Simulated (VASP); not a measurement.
# MgS (Immm) in VASP: a series of runs

MgS is run at these levels: PBE; tasks: single point, relaxation of the atoms.

All numbers are computed with VASP 6.6.1; they aren't measurements. Logs are shortened: lines on timing, memory, paths and dates and some standing lists are left out, and cuts for length are marked.

## (1) The cell of the first run

The structure is orthorhombic, space group Immm (No. 71). The conventional cell has a = 3.692 Å, b = 3.735 Å, c = 5.217 Å, α = 90.00°, β = 90.00°, γ = 90.00°. Within 3.4 Å of Mg (site symmetry mmm) lie 6 S at 2.61 to 2.63 Å. S (site symmetry mmm) has 6 Mg at 2.61 to 2.63 Å within 3.4 Å.

## (2) Single point, PBE

Input file INCAR:

```
  PREC = Accurate
  ENCUT = 600
  EDIFF = 1E-6
  ISMEAR = 0
  SIGMA = 0.01
  LREAL = False
  LASPH = True
  NELM = 120
  ALGO = Normal
  ISIF = 2
  LWAVE = False
  LCHARG = False
  GGA = PE
  NBANDS = 11
  GGA_COMPAT = False
```

Input file KPOINTS:

```
Automatic mesh
0
Gamma
  6 6 6
```

Input file POSCAR:

```
MgS
1.0
    0.0153383701      2.6259233571      2.6087252033
    2.6259233571      0.0153383701      2.6087252033
    2.6412617272      2.6412617272      0.0000000000
Mg S
1 1
Direct
    0.0000000000      0.0000000000      0.0000000000
    0.5000000000      0.5000000000      0.5000000000
```

Potentials or basis: VASP PAW PBE potentials, release 64 (Mg, S).

The run is started by

```bash
$ cat potpaw_PBE.64/Mg/POTCAR potpaw_PBE.64/S/POTCAR > POTCAR
$ mpirun -np 1 vasp_std > vasp.out
```

OUTCAR:

```text
PREC = Accurate
   ENCUT = 600
   EDIFF = 1E-6
   ISMEAR = 0
   LREAL = False
   LASPH = True
   NELM = 120
   ISIF = 2
   GGA = PE

 ion  position               nearest neighbor table
   1  0.000  0.000  0.000-   2 2.61   2 2.61   2 2.63   2 2.63   2 2.63   2 2.63
   2  0.500  0.500  0.500-   1 2.61   1 2.61   1 2.63   1 2.63   1 2.63   1 2.63

  LATTYP: Found a body centered orthorhombic cell.
 ALAT       =     3.6919246943
 B/A-ratio  =     1.0117509065
 C/A-ratio  =     1.4132060750

  Lattice vectors:

 A1 = (   2.6259233571,   0.0153383701,  -2.6087252033)
 A2 = (  -2.6259233571,  -0.0153383701,  -2.6087252033)
 A3 = (   0.0153383701,   2.6259233571,   2.6087252033)

Analysis of symmetry for initial positions (statically):
=====================================================================
 Subroutine PRICEL returns:
 Original cell was already a primitive cell.

 Routine SETGRP: Setting up the symmetry group for a
 body centered orthorhombic supercell.

 Subroutine GETGRP returns: Found  8 space group operations
 (whereof  8 operations were pure point group operations)
 out of a pool of  8 trial point group operations.

The static configuration has the point symmetry D_2h.

Analysis of symmetry for dynamics (positions and initial velocities):
=====================================================================
 Subroutine PRICEL returns:
 Original cell was already a primitive cell.

 Routine SETGRP: Setting up the symmetry group for a
 body centered orthorhombic supercell.

 Subroutine GETGRP returns: Found  8 space group operations
 (whereof  8 operations were pure point group operations)
 out of a pool of  8 trial point group operations.

The dynamic configuration has the point symmetry D_2h.

 Subroutine INISYM returns: Found  8 space group operations
 (whereof  8 operations are pure point group operations),
 and found     1 'primitive' translations

----------------------------------------------------------------------------------------

                                     Primitive cell

  volume of cell :      35.9756

  direct lattice vectors                    reciprocal lattice vectors
     0.015338370  2.625923357  2.608725203    -0.191527954  0.191527954  0.191664496
     2.625923357  0.015338370  2.608725203     0.191527954 -0.191527954  0.191664496
     2.641261727  2.641261727  0.000000000     0.189303466  0.189303466 -0.191664496

  length of vectors
     3.701507251  3.701507251  3.735308156     0.331814998  0.331814998  0.329252006

[... 89 lines left out ...]
   TEBEG  =    0.0;   TEEND  =   0.0 temperature during run
   PSTRESS=    0.0 pullay stress
   NELECT =       8.0000    total number of electrons
   NUPDOWN=      -1.0000    fix difference up-down
   EMIN   =  10.00;   EMAX   =-10.00  energy-range for DOS
   EFERMI =   0.00;   METHOD = LEGACY
   ISMEAR =     0;   SIGMA  =   0.01  broadening in eV -4-tet -1-fermi 0-gaus
   EFERMI_NEDOS =   21; number of points for ismear=-14 and -15
   IALGO  =     38    algorithm
   IMIX   =      4    mixing-type and parameters
     AMIX     =   0.40;   BMIX     =  1.00
     AMIX_MAG =   1.60;   BMIX_MAG =  1.00
  volume/ion in A,a.u.               =      17.99       121.39
  Fermi-wavevector in a.u.,A,eV,Ry     =   0.991826  1.874280 13.384315  0.983719
  Thomas-Fermi vector in A             =   2.123595
   LORBIT       =      0    0 simple, 1 ext, 2 COOP (PROOUT), +10 PAW based schemes
   GGA     = PE    functional components
   LHFCALC =     F    Hartree Fock is set to
   AEXX    =    0.0000 exact exchange contribution
   IVDW    =     0    specifies the selected vdW correction
   LEPSILON=     F    determine dielectric tensor
   LRPA    =     F    only Hartree local field effects (RPA)
 non-spin polarized calculation
 Gauss-broadening in eV      SIGMA  =   0.01
  energy-cutoff  :      600.00
  volume of cell :       35.98
 maximum number of plane-waves:      1243
 NGX is ok and might be reduce to    30

 number of electron       7.9999999 magnetization

 Free energy of the ion-electron system (eV)
  ---------------------------------------------------
  ext. energy  EPLUGINS =         0.00000000
  ---------------------------------------------------
  free energy    TOTEN  =        -8.49896254 eV

  energy without entropy =       -8.49896254  energy(sigma->0) =       -8.49896254

 E-fermi :   3.6901     XC(G=0):  -9.6002

 val. band max:        3.6011790957   @ k =   0.0000   0.0000   0.0000
 cond. band min:       6.2406847670   @ k =   0.5000   0.5000   0.0000
 fundamental gap:      2.6395056713
 Fermi energy:         3.6901312108

 k-point     1 :       0.0000    0.0000    0.0000
  band No.  band energies     occupation
      1      -9.0075      2.00000
      2       3.4992      2.00000
      3       3.5202      2.00000
      4       3.6012      2.00000
      5       7.0816      0.00000
      6      11.3878      0.00000
      7      11.5527      0.00000
      8      11.5802      0.00000
      9      13.8209      0.00000
     10      13.9075      0.00000
     11      16.0208      0.00000
[... 309 lines left out ...]
 k-point    24 :       0.5000    0.5000    0.1667
  band No.  band energies     occupation
      1      -7.4966      2.00000
      2      -0.2848      2.00000
      3       1.2431      2.00000
      4       2.1786      2.00000
      5       7.2126      0.00000
      6       9.1064      0.00000
      7      13.4466      0.00000
      8      13.7603      0.00000
      9      16.1468      0.00000
     10      18.1659      0.00000
     11      19.3785      0.00000

 [... further k-points ...]

------------------------ aborting loop because EDIFF is reached ----------------------------------------

  FORCE on cell =-STRESS in cart. coord.  units (eV):
  Direction    XX          YY          ZZ          XY          YZ          ZX
  --------------------------------------------------------------------------------------
  -------------------------------------------------------------------------------------
  Total       -0.1984486     -0.1984486     -0.0623923     -0.1394883      0.0000000      0.0000000
  in kB       -8.8379380     -8.8379380     -2.7786524     -6.2121315      0.0000000      0.0000000
  external PRESSURE =      -6.8181761 kB  Pullay stress =       0.0000000 kB

 VOLUME and BASIS-vectors are now :
 -----------------------------------------------------------------------------
  energy-cutoff  :      600.00
  volume of cell :       35.98
      direct lattice vectors                 reciprocal lattice vectors
     0.015338370  2.625923357  2.608725203    -0.191527954  0.191527954  0.191664496
     2.625923357  0.015338370  2.608725203     0.191527954 -0.191527954  0.191664496
     2.641261727  2.641261727  0.000000000     0.189303466  0.189303466 -0.191664496

 POSITION                                       TOTAL-FORCE (eV/Angst)
 -----------------------------------------------------------------------------------
      0.00000      0.00000      0.00000         0.000000      0.000000     -0.000000
      2.64126      2.64126      2.60873        -0.000000     -0.000000      0.000000
 -----------------------------------------------------------------------------------
    total drift:                               -0.000000     -0.000000      0.000000

  FREE ENERGIE OF THE ION-ELECTRON SYSTEM (eV)
  ---------------------------------------------------
  free  energy   TOTEN  =        -8.4989625417 eV

  energy  without entropy=       -8.4989625417  energy(sigma->0) =       -8.49896254
```

Run time: 22 s. Hardware: 1 thread of Intel Xeon (Emerald Rapids), shared host; peak memory 0.18 GiB.

What came out:

* Free energy: -8.4990 eV
* Pressure: -0.7 GPa
* Band gap on the k mesh: 2.64 eV (least direct gap 3.48 eV)

Levels at points of the mesh, in eV from the valence-band top:
```
           k point  band 2  band 3  band 4  band 5  band 6  band 7
(0.00, 0.00, 0.00)   -0.10   -0.08    0.00    3.48    7.79    7.95
(0.50, 0.00, 0.00)   -4.76   -0.68   -0.62    4.41    6.70    6.85
(0.50, 0.50, 0.00)   -4.14   -1.79   -1.64    2.64    4.39   11.78
(0.00, 0.00, 0.50)   -4.80   -0.61   -0.59    4.50    6.86    6.87
(0.50, 0.00, 0.50)   -4.15   -1.71   -1.66    2.68    4.40   11.70
```

## (3) Relaxation of the atoms, PBE (strained cell)

Input file INCAR:

```
PREC = Accurate
ENCUT = 520
EDIFF = 1E-7
ISMEAR = 0
SIGMA = 0.02
LREAL = F
LASPH = T
NELM = 120
ALGO = Normal
ISIF = 2
LWAVE = F
LCHARG = F
GGA = PE
IBRION = 2
NSW = 60
EDIFFG = -0.002
GGA_COMPAT = F
NELMIN = 4
```

Input file KPOINTS:

```
regular mesh
0
Gamma
  6 6 6
```

Input file POSCAR:

```
MgS
1.0
    0.0163444414      2.6249172858      2.6085728444
    2.6249172858      0.0163444414      2.6085728444
    2.6412617272      2.6412617272      0.0000000000
Mg S
1 1
Direct
    0.0000000000      0.0000000000      0.0000000000
    0.5000000000      0.5000000000      0.5000000000
```

Potentials or basis: VASP PAW PBE potentials, release 64 (Mg, S).

The run is started by

```bash
$ cat potpaw_PBE.64/Mg/POTCAR potpaw_PBE.64/S/POTCAR > POTCAR
$ mpirun -np 1 vasp_std > vasp.out
```

Run time: 11 s. Hardware: 1 thread of Intel Xeon 8481C, shared host; peak memory 0.16 GiB.

It converged, with:

```yaml
Free_energy: -8.4987 eV
Pressure_after_relaxing: -0.6 GPa
Band_gap_on_the_k_mesh: 2.64 eV (least direct gap 3.48 eV)
```

Stress tensor (GPa, compression positive):
```
-0.83 -0.66  0.00
-0.66 -0.83  0.00
 0.00  0.00 -0.26
```

Final structure:
```
Mg S
1.0
     0.01634    2.62492    2.60857
     2.62492    0.01634    2.60857
     2.64126    2.64126    0.00000
Mg S
1 1
Direct
  0.00000 0.00000 0.00000
  0.50000 0.50000 0.50000
```

Levels at points of the mesh, in eV from the valence-band top:
| k point | band 2 | band 3 | band 4 | band 5 | band 6 | band 7 |
| --- | --- | --- | --- | --- | --- | --- |
| (0.00, 0.00, 0.00) | -0.11 | -0.08 | 0.00 | 3.48 | 7.78 | 7.95 |
| (0.50, 0.00, 0.00) | -4.77 | -0.69 | -0.63 | 4.41 | 6.70 | 6.84 |
| (0.50, 0.50, 0.00) | -4.15 | -1.80 | -1.64 | 2.64 | 4.38 | 11.78 |
| (0.00, 0.00, 0.50) | -4.81 | -0.62 | -0.59 | 4.50 | 6.86 | 6.87 |
| (0.50, 0.00, 0.50) | -4.15 | -1.72 | -1.67 | 2.68 | 4.40 | 11.70 |

Caveat: the cell differs from its parent crystal (strained cell). A k mesh can miss the band edges.
